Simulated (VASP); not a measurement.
# Mg4TlF3 (Pm-3m) in VASP: notebook

The runs below take Mg4TlF3 through single point, relaxation of cell and atoms, with PBE.

All numbers are computed with VASP 6.6.1; they aren't measurements. Logs are shortened: lines on timing, memory, paths and dates and some standing lists are left out, and cuts for length are marked.

## (1) The cell of the first run

The structure is cubic, space group Pm-3m (No. 221). The conventional cell has a = 5.227 Å, b = 5.227 Å, c = 5.227 Å, α = 90.00°, β = 90.00°, γ = 90.00°. Mg (site symmetry 4/mmm) has 2 Tl at 2.61 Å and 4 F at 2.61 Å within 3.4 Å. Mg (site symmetry m-3m) has 6 F at 2.61 Å within 3.4 Å. Tl (site symmetry m-3m) has 6 Mg at 2.61 Å within 3.4 Å. F (site symmetry 4/mmm) has 6 Mg at 2.61 Å within 3.4 Å.

The cell was generated, and may not be a known phase.

## (2) Single point, PBE

The input, INCAR:

```
ALGO = Normal
EDIFF = 1E-6
ENCUT = 600
GGA = PE
GGA_COMPAT = False
ISIF = 2
ISMEAR = 0
LASPH = True
LCHARG = False
LREAL = False
LWAVE = False
NBANDS = 31
NELM = 120
PREC = Accurate
SIGMA = 0.1
```

The input, KPOINTS:

```
k-points
0
Gamma
  4 4 4
```

The input, POSCAR:

```
Mg4TlF3
1.0
    5.2274341344      0.0000000000      0.0000000000
    0.0000000000      5.2274341344      0.0000000000
    0.0000000000      0.0000000000      5.2274341344
Mg Tl F
4 1 3
Direct
    0.5000000000      0.0000000000      0.0000000000
    0.5000000000      0.5000000000      0.5000000000
    0.0000000000      0.0000000000      0.5000000000
    0.0000000000      0.5000000000      0.0000000000
    0.0000000000      0.0000000000      0.0000000000
    0.0000000000      0.5000000000      0.5000000000
    0.5000000000      0.0000000000      0.5000000000
    0.5000000000      0.5000000000      0.0000000000
```

Potentials or basis: VASP PAW PBE potentials, release 64 (Mg, Tl_d, F).

Started as:

```console
cat potpaw_PBE.64/Mg/POTCAR potpaw_PBE.64/Tl_d/POTCAR potpaw_PBE.64/F/POTCAR > POTCAR
mpirun -np 1 vasp_std > vasp.out
```

OUTCAR:

```text
EDIFF = 1E-6
   ENCUT = 600
   GGA = PE
   ISIF = 2
   ISMEAR = 0
   LASPH = True
   LREAL = False
   NELM = 120
   PREC = Accurate

 ion  position               nearest neighbor table
   1  0.500  0.000  0.000-   5 2.61   7 2.61   8 2.61   7 2.61   8 2.61   5 2.61
   2  0.500  0.500  0.500-   6 2.61   7 2.61   8 2.61   8 2.61   7 2.61   6 2.61
   3  0.000  0.000  0.500-   5 2.61   6 2.61   7 2.61   5 2.61   6 2.61   7 2.61
   4  0.000  0.500  0.000-   5 2.61   6 2.61   8 2.61   6 2.61   5 2.61   8 2.61
   5  0.000  0.000  0.000-   1 2.61   3 2.61   4 2.61   3 2.61   4 2.61   1 2.61
   6  0.000  0.500  0.500-   2 2.61   3 2.61   4 2.61   4 2.61   3 2.61   2 2.61
   7  0.500  0.000  0.500-   1 2.61   2 2.61   3 2.61   1 2.61   2 2.61   3 2.61
   8  0.500  0.500  0.000-   1 2.61   2 2.61   4 2.61   2 2.61   1 2.61   4 2.61

  LATTYP: Found a simple cubic cell.
 ALAT       =     5.2274341344

  Lattice vectors:

 A1 = (   5.2274341344,   0.0000000000,   0.0000000000)
 A2 = (   0.0000000000,   5.2274341344,   0.0000000000)
 A3 = (   0.0000000000,   0.0000000000,   5.2274341344)

Analysis of symmetry for initial positions (statically):
=====================================================================
 Subroutine PRICEL returns:
 Original cell was already a primitive cell.

 Routine SETGRP: Setting up the symmetry group for a
 simple cubic supercell.

 Subroutine GETGRP returns: Found 48 space group operations
 (whereof 48 operations were pure point group operations)
 out of a pool of 48 trial point group operations.

The static configuration has the point symmetry O_h .

Analysis of symmetry for dynamics (positions and initial velocities):
=====================================================================
 Subroutine PRICEL returns:
 Original cell was already a primitive cell.

 Routine SETGRP: Setting up the symmetry group for a
 simple cubic supercell.

 Subroutine GETGRP returns: Found 48 space group operations
 (whereof 48 operations were pure point group operations)
 out of a pool of 48 trial point group operations.

The dynamic configuration has the point symmetry O_h .

 Subroutine INISYM returns: Found 48 space group operations
 (whereof 48 operations are pure point group operations),
 and found     1 'primitive' translations

[... 94 lines left out ...]
   NSW    =      0    number of steps for IOM
   IBRION =     -1    ionic relax: 0-MD 1-quasi-New 2-CG
   NFREE  =      0    steps in history (QN), initial steepest desc. (CG)
   ISIF   =      2    stress and relaxation
   ISYM   =      2    0-nonsym 1-usesym 2-fastsym
   POTIM  = 0.5000    time-step for ionic-motion
   TEBEG  =    0.0;   TEEND  =   0.0 temperature during run
   PSTRESS=    0.0 pullay stress
   NELECT =      42.0000    total number of electrons
   NUPDOWN=      -1.0000    fix difference up-down
   EMIN   =  10.00;   EMAX   =-10.00  energy-range for DOS
   EFERMI =   0.00;   METHOD = LEGACY
   ISMEAR =     0;   SIGMA  =   0.10  broadening in eV -4-tet -1-fermi 0-gaus
   EFERMI_NEDOS =   21; number of points for ismear=-14 and -15
   IALGO  =     38    algorithm
   IMIX   =      4    mixing-type and parameters
     AMIX     =   0.40;   BMIX     =  1.00
     AMIX_MAG =   1.60;   BMIX_MAG =  1.00
  volume/ion in A,a.u.               =      17.86       120.50
  Fermi-wavevector in a.u.,A,eV,Ry     =   1.088603  2.057161 16.123660  1.185056
  Thomas-Fermi vector in A             =   2.224788
   LORBIT       =      0    0 simple, 1 ext, 2 COOP (PROOUT), +10 PAW based schemes
   GGA     = PE    functional components
   LHFCALC =     F    Hartree Fock is set to
   AEXX    =    0.0000 exact exchange contribution
   IVDW    =     0    specifies the selected vdW correction
   LEPSILON=     F    determine dielectric tensor
   LRPA    =     F    only Hartree local field effects (RPA)
 non-spin polarized calculation
 Gauss-broadening in eV      SIGMA  =   0.10
  energy-cutoff  :      600.00
  volume of cell :      142.85
 maximum number of plane-waves:      4801
 NGX is ok and might be reduce to    42

 number of electron      42.0000012 magnetization

 Free energy of the ion-electron system (eV)
  ---------------------------------------------------
  ext. energy  EPLUGINS =         0.00000000
  ---------------------------------------------------
  free energy    TOTEN  =       -24.14361817 eV

  energy without entropy =      -24.12270351  energy(sigma->0) =      -24.13316084

 E-fermi :   3.6523     XC(G=0):  -9.0556

 val. band max:        3.6418502828   @ k =   0.0000   0.0000   0.0000
 cond. band min:       3.6578829276   @ k =   0.2500   0.0000   0.0000
 fundamental gap:      0.0160326448
 Fermi energy:         3.6523152004

 k-point     1 :       0.0000    0.0000    0.0000
  band No.  band energies     occupation
      1     -20.4665      2.00000
      2     -20.3815      2.00000
      3     -20.3815      2.00000
      4      -7.8835      2.00000
      5      -7.8835      2.00000
      6      -7.6168      2.00000
[... 329 lines left out ...]
     30      11.6964      0.00000
     31      11.7021      0.00000

------------------------ aborting loop because EDIFF is reached ----------------------------------------

  FORCE on cell =-STRESS in cart. coord.  units (eV):
  Direction    XX          YY          ZZ          XY          YZ          ZX
  --------------------------------------------------------------------------------------
  -------------------------------------------------------------------------------------
  Total       -0.2574620     -0.2574620     -0.2574620      0.0000000     -0.0000000      0.0000000
  in kB       -2.8877396     -2.8877396     -2.8877396      0.0000000     -0.0000000      0.0000000
  external PRESSURE =      -2.8877396 kB  Pullay stress =       0.0000000 kB

 VOLUME and BASIS-vectors are now :
 -----------------------------------------------------------------------------
  energy-cutoff  :      600.00
  volume of cell :      142.85
      direct lattice vectors                 reciprocal lattice vectors
     5.227434134  0.000000000  0.000000000     0.191298441  0.000000000  0.000000000
     0.000000000  5.227434134  0.000000000     0.000000000  0.191298441  0.000000000
     0.000000000  0.000000000  5.227434134     0.000000000  0.000000000  0.191298441

 POSITION                                       TOTAL-FORCE (eV/Angst)
 -----------------------------------------------------------------------------------
      2.61372      0.00000      0.00000         0.000000      0.000000      0.000000
      2.61372      2.61372      2.61372         0.000000      0.000000      0.000000
      0.00000      0.00000      2.61372         0.000000      0.000000      0.000000
      0.00000      2.61372      0.00000         0.000000      0.000000      0.000000
      0.00000      0.00000      0.00000         0.000000      0.000000      0.000000
      0.00000      2.61372      2.61372         0.000000      0.000000      0.000000
      2.61372      0.00000      2.61372         0.000000      0.000000      0.000000
      2.61372      2.61372      0.00000         0.000000      0.000000      0.000000
 -----------------------------------------------------------------------------------
    total drift:                                0.000000     -0.000000     -0.000000

  FREE ENERGIE OF THE ION-ELECTRON SYSTEM (eV)
  ---------------------------------------------------
  free  energy   TOTEN  =       -24.1436181654 eV

  energy  without entropy=      -24.1227035084  energy(sigma->0) =      -24.13316084
```

Wall time 48 s (1 thread of Intel Xeon 8481C, shared host); peak memory 0.28 GiB.

What came out:

```
Free energy            : -24.1436 eV
Pressure               : -0.3 GPa
Band gap on the k mesh : zero (filled and empty bands touch)
```

Caveat: spin-orbit coupling is left out, which moves the levels of the heavy elements.

## (3) Relaxation of cell and atoms, PBE

This run uses another cell than the first one, of 13.75 Å³/atom.

The input, INCAR:

```
SYSTEM = Mg4TlF3
PREC = Accurate ; ENCUT = 600
EDIFF = 1E-7 ; ISMEAR = 0
SIGMA = 0.1 ; LREAL = .False.
LASPH = .True. ; NELM = 120
ALGO = Normal ; ISIF = 3
LWAVE = .False. ; LCHARG = .False.
GGA = PE ; IBRION = 2
NSW = 90 ; EDIFFG = -0.04
GGA_COMPAT = .False. ; NELMIN = 4
```

The input, KPOINTS:

```
Automatic mesh
0
Gamma
  4 4 4
  0 0 0
```

Edit POSCAR of step 2 so:

```diff
@@ -2,5 +2,5 @@
 1.0
-    5.2274341344      0.0000000000      0.0000000000
-    0.0000000000      5.2274341344      0.0000000000
-    0.0000000000      0.0000000000      5.2274341344
+    4.7911880200      0.0000000000      0.0000000000
+    0.0000000000      4.7911880200      0.0000000000
+    0.0000000000      0.0000000000      4.7911880200
 Mg Tl F
```

Potentials or basis: VASP PAW PBE potentials, release 64 (Mg, Tl_d, F).

Started as:

```console
cat potpaw_PBE.64/Mg/POTCAR potpaw_PBE.64/Tl_d/POTCAR potpaw_PBE.64/F/POTCAR > POTCAR
mpirun -np 1 vasp_std > vasp.out
```

OUTCAR:

```text
SYSTEM = Mg4TlF3
   PREC = Accurate
   ENCUT = 600
   EDIFF = 1E-7
   ISMEAR = 0
   LREAL = .False.
   LASPH = .True.
   NELM = 120
   ISIF = 3
   GGA = PE
   IBRION = 2
   NSW = 90
   EDIFFG = -0.04
   NELMIN = 4

 ion  position               nearest neighbor table
   1  0.500  0.000  0.000-   5 2.40   7 2.40   8 2.40   7 2.40   8 2.40   5 2.40   2 3.39   3 3.39
                             2 3.39   2 3.39   4 3.39   3 3.39   2 3.39   3 3.39   4 3.39   4 3.39
   2  0.500  0.500  0.500-   6 2.40   7 2.40   8 2.40   8 2.40   7 2.40   6 2.40   1 3.39   4 3.39
                             1 3.39   1 3.39   3 3.39   3 3.39   1 3.39   3 3.39   4 3.39   4 3.39
   3  0.000  0.000  0.500-   5 2.40   6 2.40   7 2.40   5 2.40   6 2.40   7 2.40   1 3.39   4 3.39
                             1 3.39   2 3.39   4 3.39   2 3.39   4 3.39   1 3.39   2 3.39   4 3.39
   4  0.000  0.500  0.000-   5 2.40   6 2.40   8 2.40   6 2.40   5 2.40   8 2.40   2 3.39   3 3.39
                             1 3.39   1 3.39   3 3.39   2 3.39   3 3.39   1 3.39   2 3.39   3 3.39
   5  0.000  0.000  0.000-   1 2.40   3 2.40   4 2.40   3 2.40   4 2.40   1 2.40
   6  0.000  0.500  0.500-   2 2.40   3 2.40   4 2.40   4 2.40   3 2.40   2 2.40
[... 198 lines left out ...]
      3     -19.4836      2.00000
      4      -6.3362      2.00000
      5      -6.3362      2.00000
      6      -5.9587      2.00000
[... 362 lines left out ...]
--------------------------------------- Ionic step        3  -------------------------------------------

 number of electron      41.9999987 magnetization

 Free energy of the ion-electron system (eV)
  ---------------------------------------------------
  ext. energy  EPLUGINS =         0.00000000
  ---------------------------------------------------
  free energy    TOTEN  =       -24.10845555 eV

  energy without entropy =      -24.08872118  energy(sigma->0) =      -24.09858837

 E-fermi :   3.7235     XC(G=0):  -9.0900

 val. band max:        3.7116388831   @ k =   0.0000   0.0000   0.0000
 cond. band min:       3.7367653424   @ k =   0.2500   0.0000   0.0000
 fundamental gap:      0.0251264592
 Fermi energy:         3.7234574693

 k-point     1 :       0.0000    0.0000    0.0000
  band No.  band energies     occupation
      1     -20.4435      2.00000
      2     -20.3556      2.00000
      3     -20.3556      2.00000
      4      -7.8317      2.00000
      5      -7.8317      2.00000
      6      -7.5613      2.00000
[... 314 lines left out ...]
  FREE ENERGIE OF THE ION-ELECTRON SYSTEM (eV)
  ---------------------------------------------------
  free  energy   TOTEN  =       -24.1084555457 eV

  energy  without entropy=      -24.0887211850  energy(sigma->0) =      -24.09858837

 reached required accuracy - stopping structural energy minimisation
```

It took 2.7 min on 1 thread of Intel Xeon 8481C, shared host; peak memory 0.27 GiB.

Results:

* Free energy: -24.1085 eV
* Relaxed volume: 17.70 Å³/atom
* Relaxed cell: a = 5.212 Å, b = 5.212 Å, c = 5.212 Å, α = 90.00°, β = 90.00°, γ = 90.00°
* Space group after relaxing (to 0.1 Å): Pm-3m (No. 221)
* Energy gained by relaxing: 224.0 meV/atom
* Ionic steps: 3
* Pressure after relaxing: 0.1 GPa
* Band gap on the k mesh: zero (filled and empty bands touch)

Step by step:
```
step  energy change (eV)  largest force (eV/Å)  pressure (GPa)  volume (Å³)
   1              0.0000                0.0000           22.56       109.98
   2             -1.7879                0.0000           -0.65       143.76
   3             -1.7917                0.0000            0.10       141.62
```

Final structure:
```
Mg Tl F
1.0
     5.21250    0.00000    0.00000
     0.00000    5.21250    0.00000
     0.00000    0.00000    5.21250
Mg Tl F
4 1 3
Direct
  0.50000 0.00000 0.00000
  0.50000 0.50000 0.50000
  0.00000 0.00000 0.50000
  0.00000 0.50000 0.00000
  0.00000 0.00000 0.00000
  0.00000 0.50000 0.50000
  0.50000 0.00000 0.50000
  0.50000 0.50000 0.00000
```

Levels at points of the mesh, in eV from the Fermi level:
| k point | band 19 | band 20 | band 21 | band 22 | band 23 | band 24 |
| --- | --- | --- | --- | --- | --- | --- |
| (0.00, 0.00, 0.00) | -1.27 | -0.01 | -0.01 | -0.01 | 2.02 | 2.02 |
| (0.50, 0.00, 0.00) | -2.81 | -0.13 | -0.13 | 0.79 | 1.84 | 2.99 |
| (0.50, 0.50, 0.00) | -1.81 | -1.81 | -0.20 | 0.07 | 3.56 | 3.71 |
| (0.50, 0.50, 0.50) | -0.94 | -0.94 | -0.94 | 1.13 | 1.13 | 1.13 |

Caveat: the volume moved by over 15 % at a fixed basis, so the end points are rough; spin-orbit coupling is left out, which moves the levels of the heavy elements.

(Part 1 of 2 ends here.)

The gap in the log of VASP goes by the Fermi energy; the results here count the filled bands.